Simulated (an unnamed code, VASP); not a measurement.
# One calculation of BN, two programs

Contents of POSCAR:

```
BN
1.0
    0.0000000000      2.1544346900      2.1544346900
    2.1544346900      0.0000000000      2.1544346900
    2.1544346900      2.1544346900      0.0000000000
B N
1 1
Direct
    0.0000000000      0.0000000000      0.0000000000
    0.2500000000      0.2500000000      0.2500000000
```

The input INCAR.step1:

```
PREC = Accurate ; ENCUT = 600
ISMEAR = -1 ; SIGMA = 0.02
LREAL = F ; LASPH = T
NELM = 80 ; GGA = PE
ALGO = Normal ; EDIFF = 1E-4
LWAVE = T ; LCHARG = F
```

File INCAR.step2:

```
PREC = Accurate ; ENCUT = 600
EDIFF = 1E-6 ; ISMEAR = -1
SIGMA = 0.02 ; LREAL = F
LASPH = T ; NELM = 80
ALGO = Normal ; ISIF = 3
LWAVE = F ; LCHARG = F
METAGGA = R2SCAN ; LMIXTAU = T
IBRION = 2 ; NSW = 60
EDIFFG = -0.005 ; ISTART = 1
```

Contents of KPOINTS:

```
regular mesh
0
Gamma
  13 13 13
```

Input for the unnamed code:

```yaml
crystal:
  lattice:
    - [0.0, 2.15443469, 2.15443469]
    - [2.15443469, 0.0, 2.15443469]
    - [2.15443469, 2.15443469, 0.0]
  atoms:
    - { symbol: B, position: [0.0, 0.0, 0.0] }
    - { symbol: "N", position: [0.25, 0.25, 0.25] }
kpoints:
  mp_grid: { grid: [13, 13, 13] }
scf:
  occupations: { method: fermi_dirac, width: 0.02 }
hamiltonian:
  xc: r2scan
  pseudopotentials: { kind: paw }
output:
  forces: true
  stress: true
relax:
  f_tol: 0.005
  max_steps: 40
  cell: {}
```

Alike in both runs: task relaxation of cell and atoms; functional r2SCAN; k mesh 13 × 13 × 13; occupations fermi-dirac, width 0.02 eV; no spin polarisation.

|  | VASP | unnamed code |
| --- | --- | --- |
| version | VASP 6.6.1 | unnamed code |
| potentials or method | VASP PAW PBE potentials, release 64 (B, N) | PAW with the unnamed code's default frozen-core files, scalar-relativistic |
| plane-wave cutoff (eV) | 600 | 500 |
| valence electrons in the cell | 8 | 8 |

```tsv
	VASP	unnamed code	unnamed code less VASP
relaxed volume (Å³/atom)	5.90	5.88	-0.022
relaxed length of the cell vector where the two differ most in proportion (Å)	2.556	2.552	-0.0031
```

VASP's potentials were made for PBE, not for r2SCAN.

Noted on VASP's run: the volume moved by over 15 %.

Run times:

- unnamed code: 9.6 s of wall time on 2 threads of an Intel Xeon Platinum 8375C (Ice Lake), started by `dft run input.yaml --threads 2 --pin off --max-ram 4096MiB --backend cpu --events-out ev --progress --plain --runs-dir out`.

Each time is that of a single run on a host shared with other jobs, which can slow it. The unnamed code's time covers its whole relaxation, of 7 steps. The unnamed code was a development build.
